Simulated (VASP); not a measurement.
# VP2Cl4 (P4/mmm) in VASP: single point with r2SCAN

Aim: the single point of VP2Cl4 with r2SCAN.

Program: VASP 6.6.1. These are calculated values, not measurements. Logs are shortened: lines on timing, memory, paths and dates and some standing lists are left out, and cuts for length are marked.

## 1. The cell of the first run

The structure is tetragonal, space group P4/mmm (No. 123). The conventional cell has a = 6.660 Å, b = 6.660 Å, c = 4.202 Å, α = 90.00°, β = 90.00°, γ = 90.00°. P (site symmetry mmm) has 8 Cl at 3.17 Å and 4 V at 3.94 Å within 4.2 Å. Within 2.8 Å of V (site symmetry 4/mmm) lie 4 Cl at 2.08 Å. Cl (site symmetry m2m) has 1 V at 2.08 Å within 2.8 Å.

## 2. Single point, r2SCAN

Input file POSCAR:

```
VP2Cl4
1.0
    6.6597424100      0.0000000000      0.0000000000
    0.0000000000      6.6597424100      0.0000000000
    0.0000000000      0.0000000000      4.2021447800
P V Cl
2 1 4
Direct
    0.0000000000      0.5000000000      0.5000000000
    0.5000000000      0.0000000000      0.5000000000
    0.0000000000      0.0000000000      0.0000000000
    0.2210000000      0.2210000000      0.0000000000
    0.7790000000      0.2210000000      0.0000000000
    0.7790000000      0.7790000000      0.0000000000
    0.2210000000      0.7790000000      0.0000000000
```

Input file INCAR.step1:

```
SYSTEM = VP2Cl4
PREC = Accurate
ENCUT = 520
ISMEAR = -1
SIGMA = 0.1
LREAL = .False.
LASPH = .True.
NELM = 100
NBANDS = 34
GGA = PE
ALGO = Normal
EDIFF = 1E-4
LWAVE = .True.
LCHARG = .False.
```

Input file INCAR.step2:

```
SYSTEM = VP2Cl4
PREC = Accurate
ENCUT = 520
EDIFF = 1E-6
ISMEAR = -1
SIGMA = 0.1
LREAL = .False.
LASPH = .True.
NELM = 100
ALGO = Normal
ISIF = 2
LWAVE = .False.
LCHARG = .False.
METAGGA = R2SCAN
LMIXTAU = .True.
NBANDS = 34
ISTART = 1
```

Input file KPOINTS:

```
Automatic mesh
0
Gamma
  5 5 8
  0 0 0
```

Potentials or basis: VASP PAW PBE potentials, release 64 (P, V_sv, Cl).

Run with:

```sh
cat potpaw_PBE.64/P/POTCAR potpaw_PBE.64/V_sv/POTCAR potpaw_PBE.64/Cl/POTCAR > POTCAR
cp INCAR.step1 INCAR
mpirun -np 1 vasp_std > vasp.out
cp INCAR.step2 INCAR
mpirun -np 1 vasp_std > vasp.out
```

OUTCAR:

```text
SYSTEM = VP2Cl4
   PREC = Accurate
   ENCUT = 520
   EDIFF = 1E-6
   ISMEAR = -1
   LREAL = .False.
   LASPH = .True.
   NELM = 100
   ISIF = 2
   METAGGA = R2SCAN
   ISTART = 1

 ion  position               nearest neighbor table
   1  0.000  0.500  0.500-
   2  0.500  0.000  0.500-
   3  0.000  0.000  0.000-   4 2.08   5 2.08   6 2.08   7 2.08
   4  0.221  0.221  0.000-   3 2.08
   5  0.779  0.221  0.000-   3 2.08
   6  0.779  0.779  0.000-   3 2.08
   7  0.221  0.779  0.000-   3 2.08

  LATTYP: Found a simple tetragonal cell.
 ALAT       =     6.6597424100
 C/A-ratio  =     0.6309770741

  Lattice vectors:

 A1 = (   6.6597424100,   0.0000000000,   0.0000000000)
 A2 = (   0.0000000000,   6.6597424100,   0.0000000000)
 A3 = (   0.0000000000,   0.0000000000,   4.2021447800)

Analysis of symmetry for initial positions (statically):
=====================================================================
 Subroutine PRICEL returns:
 Original cell was already a primitive cell.

 Routine SETGRP: Setting up the symmetry group for a
 simple tetragonal supercell.

 Subroutine GETGRP returns: Found 16 space group operations
 (whereof 16 operations were pure point group operations)
 out of a pool of 16 trial point group operations.

The static configuration has the point symmetry D_4h.

Analysis of symmetry for dynamics (positions and initial velocities):
=====================================================================
 Subroutine PRICEL returns:
 Original cell was already a primitive cell.

 Routine SETGRP: Setting up the symmetry group for a
 simple tetragonal supercell.

 Subroutine GETGRP returns: Found 16 space group operations
 (whereof 16 operations were pure point group operations)
 out of a pool of 16 trial point group operations.

The dynamic configuration has the point symmetry D_4h.

 Subroutine INISYM returns: Found 16 space group operations
 (whereof 16 operations are pure point group operations),
 and found     1 'primitive' translations

----------------------------------------------------------------------------------------

                                     Primitive cell

  volume of cell :     186.3742

  direct lattice vectors                    reciprocal lattice vectors
[... 97 lines left out ...]
   EDIFF  = 0.1E-05   stopping-criterion for ELM
   LREAL  =      F    real-space projection
   EDIFFG = 0.1E-04   stopping-criterion for IOM
   NSW    =      0    number of steps for IOM
   IBRION =     -1    ionic relax: 0-MD 1-quasi-New 2-CG
   NFREE  =      0    steps in history (QN), initial steepest desc. (CG)
   ISIF   =      2    stress and relaxation
   ISYM   =      2    0-nonsym 1-usesym 2-fastsym
   POTIM  = 0.5000    time-step for ionic-motion
   TEBEG  =    0.0;   TEEND  =   0.0 temperature during run
   PSTRESS=    0.0 pullay stress
   NELECT =      51.0000    total number of electrons
   NUPDOWN=      -1.0000    fix difference up-down
   EMIN   =  10.00;   EMAX   =-10.00  energy-range for DOS
   EFERMI =   0.00;   METHOD = LEGACY
   ISMEAR =    -1;   SIGMA  =   0.10  broadening in eV -4-tet -1-fermi 0-gaus
   EFERMI_NEDOS =   21; number of points for ismear=-14 and -15
   IALGO  =     38    algorithm
   IMIX   =      4    mixing-type and parameters
     AMIX     =   0.40;   BMIX     =  1.00
     AMIX_MAG =   1.60;   BMIX_MAG =  1.00
  volume/ion in A,a.u.               =      26.62       179.67
  Fermi-wavevector in a.u.,A,eV,Ry     =   1.062844  2.008484 15.369655  1.129638
  Thomas-Fermi vector in A             =   2.198309
   LORBIT       =      0    0 simple, 1 ext, 2 COOP (PROOUT), +10 PAW based schemes
   METAGGA = R2SCAN    functional components
   LHFCALC =     F    Hartree Fock is set to
   AEXX    =    0.0000 exact exchange contribution
   IVDW    =     0    specifies the selected vdW correction
   LEPSILON=     F    determine dielectric tensor
   LRPA    =     F    only Hartree local field effects (RPA)
 non-spin polarized calculation
  energy-cutoff  :      520.00
  volume of cell :      186.37
 maximum number of plane-waves:      5052
 NGX is ok and might be reduce to    50
   NGX = 25   NGY = 25   NGZ = 15

 number of electron      50.9999992 magnetization

 Free energy of the ion-electron system (eV)
  ---------------------------------------------------
  ext. energy  EPLUGINS =         0.00000000
  ---------------------------------------------------
  free energy    TOTEN  =       -52.27460462 eV

  energy without entropy =      -51.92533561  energy(sigma->0) =      -52.09997012

 E-fermi :   2.2428     XC(G=0):  -8.7191

 val. band max:        2.2334361305   @ k =   0.4000   0.0000   0.1250
 cond. band min:       2.2688572723   @ k =   0.4000   0.2000   0.1250
 fundamental gap:      0.0354211418
 Fermi energy:         2.2427906951

 k-point     1 :       0.0000    0.0000    0.0000
  band No.  band energies     occupation
      1     -65.3910      2.00000
      2     -38.2738      2.00000
      3     -38.2738      2.00000
      4     -38.0736      2.00000
      5     -15.3433      2.00000
      6     -14.3858      2.00000
[... 877 lines left out ...]
     33       5.5634      0.00000
     34       6.8510      0.00000

 [... further k-points ...]

------------------------ aborting loop because EDIFF is reached ----------------------------------------

  FORCE on cell =-STRESS in cart. coord.  units (eV):
  Direction    XX          YY          ZZ          XY          YZ          ZX
  --------------------------------------------------------------------------------------
  -------------------------------------------------------------------------------------
  Total       10.0667539     10.0667539     -4.6152527      0.0000000     -0.0000000      0.0000000
  in kB       86.5394560     86.5394560    -39.6752972      0.0000000     -0.0000000      0.0000000
  external PRESSURE =      44.4678716 kB  Pullay stress =       0.0000000 kB

 VOLUME and BASIS-vectors are now :
 -----------------------------------------------------------------------------
  energy-cutoff  :      520.00
  volume of cell :      186.37
      direct lattice vectors                 reciprocal lattice vectors
     6.659742410  0.000000000  0.000000000     0.150155958  0.000000000  0.000000000
     0.000000000  6.659742410  0.000000000     0.000000000  0.150155958  0.000000000
     0.000000000  0.000000000  4.202144780     0.000000000  0.000000000  0.237973714

 POSITION                                       TOTAL-FORCE (eV/Angst)
 -----------------------------------------------------------------------------------
      0.00000      3.32987      2.10107         0.000000     -0.000000      0.000000
      3.32987      0.00000      2.10107         0.000000     -0.000000      0.000000
      0.00000      0.00000      0.00000         0.000000     -0.000000      0.000000
      1.47180      1.47180      0.00000         2.150704      2.150704      0.000000
      5.18794      1.47180      0.00000        -2.150704      2.150704      0.000000
      5.18794      5.18794      0.00000        -2.150704     -2.150704     -0.000000
      1.47180      5.18794      0.00000         2.150704     -2.150704     -0.000000
 -----------------------------------------------------------------------------------
    total drift:                               -0.000000      0.000000      0.000000

  FREE ENERGIE OF THE ION-ELECTRON SYSTEM (eV)
  ---------------------------------------------------
  free  energy   TOTEN  =       -52.2746046239 eV

  energy  without entropy=      -51.9253356083  energy(sigma->0) =      -52.09997012
```

OUTCAR.step1:

```text
SYSTEM = VP2Cl4
   PREC = Accurate
   ENCUT = 520
   ISMEAR = -1
   LREAL = .False.
   LASPH = .True.
[... 1129 lines left out ...]
      5.18794      1.47180      0.00000        -2.163572      2.163572      0.000000
      5.18794      5.18794      0.00000        -2.163572     -2.163572      0.000000
      1.47180      5.18794      0.00000         2.163572     -2.163572     -0.000000
 -----------------------------------------------------------------------------------
    total drift:                               -0.000000      0.000000      0.000000

  FREE ENERGIE OF THE ION-ELECTRON SYSTEM (eV)
  ---------------------------------------------------
  free  energy   TOTEN  =       -22.9645511612 eV

  energy  without entropy=      -22.6100529284  energy(sigma->0) =      -22.78730204
```

It took 8.2 min on 1 thread of Intel Xeon Platinum 8375C at 2.90GHz (Ice Lake), shared host; peak memory 0.4 GiB.

Results:

| Item | Value |
| --- | --- |
| Free energy | -52.2746 eV |
| Pressure | 4.4 GPa |
| Largest force | 3.042 eV/Å |

Forces in eV/Å, atoms in the order of the input:
```
P    0.000  0.000  0.000
P    0.000  0.000  0.000
V    0.000  0.000  0.000
Cl   2.151  2.151  0.000
Cl  -2.151  2.151  0.000
Cl  -2.151 -2.151  0.000
Cl   2.151 -2.151  0.000
```

Caveat: the PAW data sets were made with another functional, which shifts forces and pressure a little; an odd number of electrons without spin polarisation forces a metal; a magnetic or distorted state may lie lower; the run has no spin polarisation; semilocal functionals often make such compounds metallic where correlation or magnetic order opens a gap, which also shifts bond lengths.
